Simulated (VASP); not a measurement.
# GaSe (P6_3/mmc) in VASP: settings compared, part 3 of 3

VASP 6.6.1. The steps go on from the part before.

## 5. Relaxation of shape and atoms at fixed volume, PBE (31.57 Å³/atom)

This run uses another cell than the first one, of 31.57 Å³/atom.

The input, INCAR:

```
PREC = Accurate
ENCUT = 500
EDIFF = 1E-7
ISMEAR = 0
SIGMA = 0.02
LREAL = False
LASPH = True
NELM = 120
ALGO = Normal
ISIF = 4
LWAVE = False
LCHARG = False
GGA = PE
IBRION = 2
NSW = 50
EDIFFG = -0.01
GGA_COMPAT = False
NELMIN = 4
```

The input, KPOINTS:

```
regular mesh
0
Gamma
  12 12 2
```

The input, POSCAR:

```
GaSe
1.0
    3.8637210890      0.0000000000      0.0000000000
   -1.9318605445      3.3460806162      0.0000000000
    0.0000000000      0.0000000000     19.5331009584
Ga Se
4 4
Direct
    0.3333333333      0.6666666667      0.1860104514
    0.6666666667      0.3333333333      0.6860104514
    0.3333333333      0.6666666667      0.3139895486
    0.6666666667      0.3333333333      0.8139895486
    0.3333333333      0.6666666667      0.6252768154
    0.6666666667      0.3333333333      0.1252768154
    0.3333333333      0.6666666667      0.8747231846
    0.6666666667      0.3333333333      0.3747231846
```

The run is started by

```bash
$ cat potpaw_PBE.64/Ga_d/POTCAR potpaw_PBE.64/Se/POTCAR > POTCAR
$ mpirun -np 1 vasp_std > vasp.out
```

It took 53 min on 1 thread of Oxide Virtual Turin-like, shared host; peak memory 0.5 GiB.

The run converged. Its results:

```yaml
Free_energy: -30.3611 eV
Energy_gained_by_relaxing: 4.7 meV/atom
Ionic_steps: 11
Pressure_after_relaxing: -0.1 GPa
Band_gap_on_the_k_mesh: 1.57 eV (least direct gap 1.62 eV)
```

Forces on the atoms (eV/Å):
```
Ga   0.000  0.000 -0.003
Ga   0.000  0.000 -0.003
Ga   0.000  0.000  0.003
Ga   0.000  0.000  0.003
Se   0.000  0.000  0.002
Se   0.000  0.000  0.002
Se   0.000  0.000 -0.002
Se   0.000  0.000 -0.002
```

The path:
| step | energy change (eV) | largest force (eV/Å) | pressure (GPa) | volume (Å³) |
| --- | --- | --- | --- | --- |
| 1 | 0.0000 | 0.2346 | -1.44 | 252.53 |
| 2 | -0.0086 | 0.1362 | -1.21 | 252.53 |
| 3 | -0.0108 | 0.1929 | -1.04 | 252.53 |
| 4 | -0.0181 | 0.1442 | -0.90 | 252.53 |
| 5 | -0.0265 | 0.0164 | -0.54 | 252.53 |
| 6 | -0.0339 | 0.0219 | -0.37 | 252.53 |
| 7 | -0.0377 | 0.0287 | -0.14 | 252.53 |
| 8 | -0.0377 | 0.0290 | -0.14 | 252.53 |
| 9 | -0.0379 | 0.0286 | -0.10 | 252.53 |
| 10 | -0.0379 | 0.0170 | -0.12 | 252.53 |
| 11 | -0.0380 | 0.0027 | -0.07 | 252.53 |

Final structure:
```
Ga Se
1.0
     3.81937    0.00000    0.00000
    -1.90969    3.30767    0.00000
     0.00000    0.00000   19.98936
Ga Se
4 4
Direct
  0.33333 0.66667 0.18821
  0.66667 0.33333 0.68821
  0.33333 0.66667 0.31179
  0.66667 0.33333 0.81179
  0.33333 0.66667 0.62948
  0.66667 0.33333 0.12948
  0.33333 0.66667 0.87052
  0.66667 0.33333 0.37052
```

Levels at points of the mesh, in eV from the valence-band top:
```tsv
k point	band 36	band 37	band 38	band 39	band 40	band 41
(0.00, 0.00, 0.00)	-0.61	-0.33	-0.06	1.57	1.82	2.69
(0.50, 0.00, 0.00)	-1.74	-1.37	-1.34	2.01	2.10	2.20
(0.00, 0.00, 0.50)	-0.61	-0.20	-0.20	1.70	1.70	2.70
(0.50, 0.00, 0.50)	-1.75	-1.35	-1.35	2.05	2.05	2.23
```

Caveat: this functional lacks dispersion, which binds layers or chains, so the pressure and a relaxed spacing across them are unreliable. A k mesh can miss the band edges.

## 6. Overview

```tsv
task	level	cell	cutoff (eV)	gap on the mesh (eV)	pressure (GPa)	relaxed volume (Å³/atom)	largest force (eV/Å)
single point	r2SCAN	a = 3.815, b = 3.815, c = 18.213 Å, angles 90.0, 90.0, 120.0°, 8 atoms, atomic positions A	550	1.78	-1.9	-	0.26
relaxation of shape and atoms at fixed volume	PBE	relaxed from a = 3.756, b = 3.756, c = 16.535 Å, angles 90.0, 90.0, 120.0°, 8 atoms, atomic positions B	500	0.90	1.3	-	0.01
relaxation of shape and atoms at fixed volume	PBE	relaxed from a = 3.771, b = 3.771, c = 17.527 Å, angles 90.0, 90.0, 120.0°, 8 atoms, atomic positions C	500	1.10	0.3	26.97	0.01
relaxation of shape and atoms at fixed volume	PBE	relaxed from a = 3.864, b = 3.864, c = 19.533 Å, angles 90.0, 90.0, 120.0°, 8 atoms, atomic positions D	500	1.57	-0.1	31.57	-
```

Alike in all rows: potentials or basis VASP PAW PBE potentials, release 64 (Ga_d, Se); no spin polarisation; k mesh 12 × 12 × 2; smearing gaussian 0.02 eV.

Caveats: this functional lacks dispersion, which binds layers or chains, so the pressure and a relaxed spacing across them are unreliable (at least some runs); the PAW data sets were made with another functional, which shifts forces and pressure a little (at least some runs).

Absolute energies hang on the potentials; compare differences alone.
